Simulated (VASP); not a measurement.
# WS2 in VASP: further runs

WS2 is run at these levels: PBE+D3(BJ); tasks: single point.

Everything below comes from runs of VASP 6.6.1. Logs are shortened: lines on timing, memory, paths and dates and some standing lists are left out, and cuts for length are marked.

**1. The cell of the first run**

The cell holds a slab with vacuum, 6 atoms: a = 3.169 Å, b = 3.169 Å, c = 23.871 Å, α = 90.00°, β = 90.00°, γ = 120.00°.

**2. Single point, PBE+D3(BJ)**

Contents of INCAR:

```
SYSTEM = WS2
  PREC = Accurate
  ENCUT = 400
  EDIFF = 1E-6
  ISMEAR = 0
  SIGMA = 0.1
  LREAL = .FALSE.
  LASPH = .TRUE.
  NELM = 120
  ALGO = Normal
  ISIF = 2
  LWAVE = .FALSE.
  LCHARG = .FALSE.
  LDIPOL = .TRUE.
  IDIPOL = 3
  DIPOL = 0.5 0.5 0.409
  GGA = PE
  IVDW = 12
  NBANDS = 35
  GGA_COMPAT = .FALSE.
  NELMDL = -8
```

Contents of KPOINTS:

```
Automatic mesh
0
G
  12 12 1
  0 0 0
```

Contents of POSCAR:

```
WS2
1.0
    3.1686761383      0.0000000000      0.0000000000
   -1.5843380691      2.7441540321      0.0000000000
    0.0000000000      0.0000000000     23.8714679901
W S
2 4
Direct
    0.0000000000      0.0000000000      0.2552363768
    1.0000000000      1.0000000000      0.5621188022
    0.3333333333      0.6666666667      0.3219631905
    0.6666666667      0.3333333333      0.1885095630
    0.6666666667      0.3333333333      0.6288456159
    0.3333333333      0.6666666667      0.4953919885
```

Potentials or basis: VASP PAW PBE potentials, release 64 (W_sv, S).

Started as:

```console
$ cat potpaw_PBE.64/W_sv/POTCAR potpaw_PBE.64/S/POTCAR > POTCAR
$ mpirun -np 1 vasp_std > vasp.out
```

OUTCAR:

```text
SYSTEM = WS2
   PREC = Accurate
   ENCUT = 400
   EDIFF = 1E-6
   ISMEAR = 0
   LREAL = .FALSE.
   LASPH = .TRUE.
   NELM = 120
   ISIF = 2
   GGA = PE
   IVDW = 12
   NELMDL = -8
 IVDW          = 12

 ion  position               nearest neighbor table
   1  0.000  0.000  0.255-   3 2.43   3 2.43   3 2.43   4 2.43   4 2.43   4 2.43
   2  0.000  0.000  0.562-   6 2.43   5 2.43   6 2.43   5 2.43   6 2.43   5 2.43
   3  0.333  0.667  0.322-   1 2.43   1 2.43   1 2.43
   4  0.667  0.333  0.189-   1 2.43   1 2.43   1 2.43
   5  0.667  0.333  0.629-   2 2.43   2 2.43   2 2.43
   6  0.333  0.667  0.495-   2 2.43   2 2.43   2 2.43

  LATTYP: Found a hexagonal cell.
 ALAT       =     3.1686761383
 C/A-ratio  =     7.5335777303

  Lattice vectors:

 A1 = (   3.1686761383,   0.0000000000,   0.0000000000)
 A2 = (  -1.5843380691,   2.7441540321,   0.0000000000)
 A3 = (   0.0000000000,   0.0000000000,  23.8714679901)

Analysis of symmetry for initial positions (statically):
=====================================================================
 Subroutine PRICEL returns:
 Original cell was already a primitive cell.

 Routine SETGRP: Setting up the symmetry group for a
 hexagonal supercell.

 Subroutine GETGRP returns: Found 12 space group operations
 (whereof  6 operations were pure point group operations)
 out of a pool of 24 trial point group operations.

The static configuration has the point symmetry C_3v.
 The point group associated with its full space group is D_3h.

Analysis of symmetry for dynamics (positions and initial velocities):
=====================================================================
 Subroutine PRICEL returns:
 Original cell was already a primitive cell.

 Routine SETGRP: Setting up the symmetry group for a
 hexagonal supercell.

 Subroutine GETGRP returns: Found 12 space group operations
 (whereof  6 operations were pure point group operations)
 out of a pool of 24 trial point group operations.

The dynamic configuration has the point symmetry C_3v.
 The point group associated with its full space group is D_3h.

 Subroutine INISYM returns: Found 12 space group operations
 (whereof  6 operations are pure point group operations),
 and found     1 'primitive' translations

----------------------------------------------------------------------------------------

                                     Primitive cell

  volume of cell :     207.5704

  direct lattice vectors                    reciprocal lattice vectors
     3.168676138  0.000000000  0.000000000     0.315589210  0.182205515  0.000000000
    -1.584338069  2.744154032  0.000000000     0.000000000  0.364411031  0.000000000
     0.000000000  0.000000000 23.871467990     0.000000000  0.000000000  0.041891014

  length of vectors
     3.168676138  3.168676138 23.871467990     0.364411031  0.364411031  0.041891014

  position of ions in fractional coordinates (direct lattice)
     0.000000000  0.000000000  0.255236377
     0.000000000  0.000000000  0.562118802
     0.333333333  0.666666667  0.321963190
     0.666666667  0.333333333  0.188509563
     0.666666667  0.333333333  0.628845616
     0.333333333  0.666666667  0.495391989

  ion indices of the primitive-cell ions
   primitive index   ion index
                 1           1
                 2           2
                 3           3
                 4           4
                 5           5
                 6           6

----------------------------------------------------------------------------------------

 KPOINTS: Automatic mesh

Automatic generation of k-mesh.
 Grid dimensions read from file:
 generate k-points for:   12   12    1

 Generating k-lattice:

  Cartesian coordinates                     Fractional coordinates (reciprocal lattice)
     0.026299101  0.015183793  0.000000000     0.083333333  0.000000000  0.000000000
     0.000000000  0.030367586  0.000000000     0.000000000  0.083333333  0.000000000
     0.000000000  0.000000000  0.041891014     0.000000000  0.000000000  1.000000000

  Length of vectors
     0.030367586  0.030367586  0.041891014

  Shift w.r.t. Gamma in fractional coordinates (k-lattice)
     0.000000000  0.000000000  0.000000000

 Subroutine IBZKPT returns following result:
 ===========================================

 Found     19 irreducible k-points:

 Following reciprocal coordinates:
            Coordinates               Weight
  0.000000  0.000000  0.000000      1.000000
  0.083333  0.000000  0.000000      6.000000
  0.166667  0.000000  0.000000      6.000000
  0.250000  0.000000  0.000000      6.000000
  0.333333  0.000000  0.000000      6.000000
  0.416667  0.000000  0.000000      6.000000
[... 11 lines left out ...]
  0.333333  0.250000  0.000000     12.000000
  0.333333  0.333333  0.000000      2.000000
   k-points           NKPTS =     19   k-points in BZ     NKDIM =     19   number of bands    NBANDS=     35
   number of dos      NEDOS =    301   number of ions     NIONS =      6
   total plane-waves  NPLWV =  92160
   dimension x,y,z NGX =    24 NGY =   24 NGZ =  160
   dimension x,y,z NGXF=    48 NGYF=   48 NGZF=  320
   ions per type =               2   4
   NGX,Y,Z   is equivalent  to a cutoff of  12.59, 12.59, 11.14 a.u.
   NGXF,Y,Z  is equivalent  to a cutoff of  25.18, 25.18, 22.29 a.u.
 SYSTEM =  WS2
   PREC   = accura    normal or accurate (medium, high low for compatibility)
   ISTART =      0    job   : 0-new  1-cont  2-samecut
   ICHARG =      2    charge: 1-file 2-atom 10-const
   ISPIN  =      1    spin polarized calculation?
   LNONCOLLINEAR =      F non collinear calculations
   LSORBIT =      F    spin-orbit coupling
   LASPH  =      T    aspherical Exc in radial PAW
   ENCUT  =  400.0 eV  29.40 Ry    5.42 a.u.   5.17  5.17 38.93*2*pi/ulx,y,z
   NELM   =    120;   NELMIN=  2; NELMDL= -8     # of ELM steps
   EDIFF  = 0.1E-05   stopping-criterion for ELM
   LREAL  =      F    real-space projection
   EDIFFG = 0.1E-04   stopping-criterion for IOM
   NSW    =      0    number of steps for IOM
   IBRION =     -1    ionic relax: 0-MD 1-quasi-New 2-CG
   NFREE  =      0    steps in history (QN), initial steepest desc. (CG)
   ISIF   =      2    stress and relaxation
   ISYM   =      2    0-nonsym 1-usesym 2-fastsym
   POTIM  = 0.5000    time-step for ionic-motion
   TEBEG  =    0.0;   TEEND  =   0.0 temperature during run
   PSTRESS=    0.0 pullay stress
   NELECT =      52.0000    total number of electrons
   NUPDOWN=      -1.0000    fix difference up-down
   EMIN   =  10.00;   EMAX   =-10.00  energy-range for DOS
   EFERMI =   0.00;   METHOD = LEGACY
   ISMEAR =     0;   SIGMA  =   0.10  broadening in eV -4-tet -1-fermi 0-gaus
   EFERMI_NEDOS =   21; number of points for ismear=-14 and -15
   IALGO  =     38    algorithm
   IMIX   =      4    mixing-type and parameters
     AMIX     =   0.40;   BMIX     =  1.00
     AMIX_MAG =   1.60;   BMIX_MAG =  1.00
  volume/ion in A,a.u.               =      34.60       233.46
  Fermi-wavevector in a.u.,A,eV,Ry     =   1.032018  1.950232 14.491049  1.065062
  Thomas-Fermi vector in A             =   2.166195
   LORBIT       =      0    0 simple, 1 ext, 2 COOP (PROOUT), +10 PAW based schemes
   GGA     = PE    functional components
   LHFCALC =     F    Hartree Fock is set to
   AEXX    =    0.0000 exact exchange contribution
   IVDW    =    12    specifies the selected vdW correction
   LEPSILON=     F    determine dielectric tensor
   LRPA    =     F    only Hartree local field effects (RPA)
 non-spin polarized calculation
 Gauss-broadening in eV      SIGMA  =   0.10
  energy-cutoff  :      400.00
  volume of cell :      207.57
 maximum number of plane-waves:      3797
 NGX is ok and might be reduce to    24
   NGX = 11   NGY = 11   NGZ = 77

 dipolmoment           0.000000      0.000000      0.000111 electrons x Angstroem

 number of electron      51.9999996 magnetization

 dipolmoment           0.000000      0.000000     -0.000005 electrons x Angstroem

 Free energy of the ion-electron system (eV)
  ---------------------------------------------------
  ext. energy  EPLUGINS =         0.00000000
  ---------------------------------------------------
  free energy    TOTEN  =       -45.54816128 eV

  energy without entropy =      -45.52843756  energy(sigma->0) =      -45.53829942

 E-fermi :   1.6046     XC(G=0):  -6.2322

 val. band max:        1.5795299724   @ k =   0.1667   0.1667   0.0000
 cond. band min:       1.6087613579   @ k =   0.2500   0.2500   0.0000
 fundamental gap:      0.0292313855
 Fermi energy:         1.6045982899

 k-point     1 :       0.0000    0.0000    0.0000
  band No.  band energies     occupation
      1     -73.3611      2.00000
      2     -73.3611      2.00000
      3     -37.5029      2.00000
      4     -37.5028      2.00000
      5     -37.4870      2.00000
      6     -37.4870      2.00000
[... 27 lines left out ...]
     34       5.0412      0.00000
     35       5.8474      0.00000

 k-point     2 :       0.0833    0.0000    0.0000
  band No.  band energies     occupation
      1     -73.3599      2.00000
      2     -73.3599      2.00000
      3     -37.5106      2.00000
      4     -37.5106      2.00000
      5     -37.4986      2.00000
      6     -37.4986      2.00000
[... 27 lines left out ...]
     34       4.9997      0.00000
     35       6.0232      0.00000

 k-point     3 :       0.1667    0.0000    0.0000
  band No.  band energies     occupation
      1     -73.3567      2.00000
      2     -73.3566      2.00000
      3     -37.5745      2.00000
      4     -37.5745      2.00000
      5     -37.5075      2.00000
      6     -37.5075      2.00000
[... 27 lines left out ...]
     34       4.9847      0.00000
     35       6.4767      0.00000
[... 533 lines left out ...]
 k-point    18 :       0.3333    0.2500    0.0000
  band No.  band energies     occupation
      1     -73.3417      2.00000
      2     -73.3417      2.00000
      3     -37.7682      2.00000
      4     -37.7682      2.00000
      5     -37.6704      2.00000
      6     -37.6703      2.00000
[... 27 lines left out ...]
     34       6.0411      0.00000
     35       7.3043      0.00000

 k-point    19 :       0.3333    0.3333    0.0000
  band No.  band energies     occupation
      1     -73.3411      2.00000
      2     -73.3411      2.00000
      3     -37.7265      2.00000
      4     -37.7265      2.00000
      5     -37.7264      2.00000
      6     -37.7264      2.00000
[... 27 lines left out ...]
     34       5.4071      0.00000
     35       7.0732      0.00000

------------------------ aborting loop because EDIFF is reached ----------------------------------------

 vacuum level on the upper side and lower side of the slab       (xc-potential included)        -0.140        -0.141

 Edisp (eV)   -2.00118

 E8    (eV) :    -0.8731

  FORCE on cell =-STRESS in cart. coord.  units (eV):
  Direction    XX          YY          ZZ          XY          YZ          ZX
  --------------------------------------------------------------------------------------
  -------------------------------------------------------------------------------------
  Total      -0.36507    -0.36507    -0.41160    -0.00000    -0.00000     0.00000
  in kB      -2.81786    -2.81786    -3.17704    -0.00000    -0.00000     0.00000
  external pressure =       -2.94 kB  Pullay stress =        0.00 kB

 VOLUME and BASIS-vectors are now :
 -----------------------------------------------------------------------------
  energy-cutoff  :      400.00
  volume of cell :      207.57
      direct lattice vectors                 reciprocal lattice vectors
     3.168676138  0.000000000  0.000000000     0.315589210  0.182205515  0.000000000
    -1.584338069  2.744154032  0.000000000     0.000000000  0.364411031  0.000000000
     0.000000000  0.000000000 23.871467990     0.000000000  0.000000000  0.041891014

 POSITION                                       TOTAL-FORCE (eV/Angst)
 -----------------------------------------------------------------------------------
      0.00000      0.00000      6.09287        -0.000000      0.000000      0.028436
      0.00000      0.00000     13.41860        -0.000000      0.000000     -0.028436
     -0.00000      1.82944      7.68573         0.000000      0.000000      0.099892
      1.58434      0.91472      4.50000         0.000000     -0.000000     -0.027746
      1.58434      0.91472     15.01147        -0.000000     -0.000000      0.027746
     -0.00000      1.82944     11.82573         0.000000      0.000000     -0.099892
 -----------------------------------------------------------------------------------
    total drift:                                0.000000      0.000000     -0.000367

  FREE ENERGIE OF THE ION-ELECTRON SYSTEM (eV)
  ---------------------------------------------------
  free  energy   TOTEN  =       -47.5493458945 eV

  energy  without entropy=      -47.5296221755  energy(sigma->0) =      -47.53948403

 vacuum level on the upper side and lower side of the slab         6.349         6.350
```

Wall time 3.9 min (1 thread of Intel Xeon 8481C, shared host); peak memory 0.33 GiB.

Results:

| Quantity | Value |
| --- | --- |
| Free energy | -47.5493 eV |
| Largest force | 0.100 eV/Å |
| Band gap on the k mesh | zero (bands 26 and 27 overlap by 1.03 eV) |
| Dispersion energy per atom | -0.334 eV |

Forces in eV/Å, atoms in the order of the input:
```
W    0.000  0.000  0.028
W    0.000  0.000 -0.028
S    0.000  0.000  0.100
S    0.000  0.000 -0.028
S    0.000  0.000  0.028
S    0.000  0.000 -0.100
```

Caveat: spin-orbit coupling is left out, which moves the levels of the heavy elements.

(Continued in part 2 of 2.)

The gap in the log of VASP goes by the Fermi energy; the results here count the filled bands.